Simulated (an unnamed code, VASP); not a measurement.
## One calculation of FeB2MoBr6, two programs

The input INCAR:

```
SYSTEM = FeB2MoBr6
AGGAC = 1.0
AGGAX = 1.0
ALDAC = 0.0
ALDAX = 1.0
ALGO = Normal
EDIFF = 1E-6
ENCUT = 600
GGA = B5
GGA_COMPAT = .False.
ISIF = 2
ISMEAR = -1
LASPH = .True.
LCHARG = .True.
LELF = .True.
LREAL = .False.
LVHAR = .True.
LWAVE = .False.
NBANDS = 46
NELM = 120
PREC = Accurate
SIGMA = 0.1
```

Contents of KPOINTS:

```
k-points
0
Gamma
  6 6 6
  0 0 0
```

Contents of POSCAR:

```
FeB2MoBr6
1.0
    0.0000000000      4.6828780000      4.6828780000
    4.6828780000      0.0000000000      4.6828780000
    4.6828780000      4.6828780000      0.0000000000
B Fe Mo Br
2 1 1 6
Direct
    0.2500000000      0.2500000000      0.2500000000
    0.7500000000      0.7500000000      0.7500000000
    0.5000000000      0.5000000000      0.5000000000
    0.0000000000      0.0000000000      0.0000000000
    0.7568000000      0.2432000000      0.2432000000
    0.2432000000      0.7568000000      0.2432000000
    0.2432000000      0.7568000000      0.7568000000
    0.7568000000      0.2432000000      0.7568000000
    0.2432000000      0.2432000000      0.7568000000
    0.7568000000      0.7568000000      0.2432000000
```

Input for the unnamed code:

```yaml
crystal:
  lattice:
    - [0.0, 4.682878, 4.682878]
    - [4.682878, 0.0, 4.682878]
    - [4.682878, 4.682878, 0.0]
  atoms:
    - { symbol: B, position: [0.25, 0.25, 0.25] }
    - { symbol: B, position: [0.75, 0.75, 0.75] }
    - { symbol: Fe, position: [0.5, 0.5, 0.5] }
    - { symbol: Mo, position: [0.0, 0.0, 0.0] }
    - { symbol: Br, position: [0.7568, 0.2432, 0.2432] }
    - { symbol: Br, position: [0.2432, 0.7568, 0.2432] }
    - { symbol: Br, position: [0.2432, 0.7568, 0.7568] }
    - { symbol: Br, position: [0.7568, 0.2432, 0.7568] }
    - { symbol: Br, position: [0.2432, 0.2432, 0.7568] }
    - { symbol: Br, position: [0.7568, 0.7568, 0.2432] }
  symmetry: { tolerance: 0.0003 }
kpoints:
  mp_grid: { grid: [6, 6, 6], shift: [0, 0, 0] }
  band_path:
    path:
      - [0.375, 0.375, 0.75]
      - [0.0, 0.0, 0.0]
      - [0.5, 0.5, 0.5]
      - [0.5, 0.25, 0.75]
      - [0.5, 0.0, 0.5]
    npoints: 13
magnetization:
  spin_polarized: false
scf:
  occupations: { method: fermi_dirac }
  lower_state_search: "off"
  max_iter: 200
hamiltonian:
  pseudopotentials: { kind: paw }
  xc: blyp
basis:
  ecutwfc: 420
  fft_grid_basis: typed
output:
  forces: true
  stress: true
  eigenvalues: true
  bader: true
  populations: true
  elf: true
  write_potential: true
  volumetric_format: npy
  dos:
    e_range: [-12, 8]
    de: 0.05
    projected: { site_lists: { B: [B], Br: [Br], Fe: [Fe], Mo: [Mo] } }
checkpoint:
  read: saved_state
```

Alike in both runs: task single point; functional BLYP; k mesh 6 × 6 × 6; no spin polarisation.

|  | VASP | unnamed code |
| --- | --- | --- |
| version | VASP 6.6.1 | unnamed code |
| potentials or method | VASP PAW PBE potentials, release 64 (B, Fe, Mo_sv, Br) | PAW plane waves |
| plane-wave cutoff (eV) | 600 | 420 |
| occupations | fermi-dirac, width 0.1 eV | fermi-dirac |
| valence electrons in the cell | 70 | 78 |

|  | VASP | unnamed code | unnamed code less VASP |
| --- | --- | --- | --- |
| pressure (GPa) | 24.4 | 24.1 | -0.29 |
| rms of the force components (eV/Å) | 1.889 | 1.878 | -0.0107 |

VASP's potentials were made for PBE, not for BLYP. Atom by atom the forces differ by 0.011 eV/Å (rms over components). VASP's potentials hold 70 valence electrons a cell and the unnamed code's 78, so a difference there can come from the potentials and not from the codes.
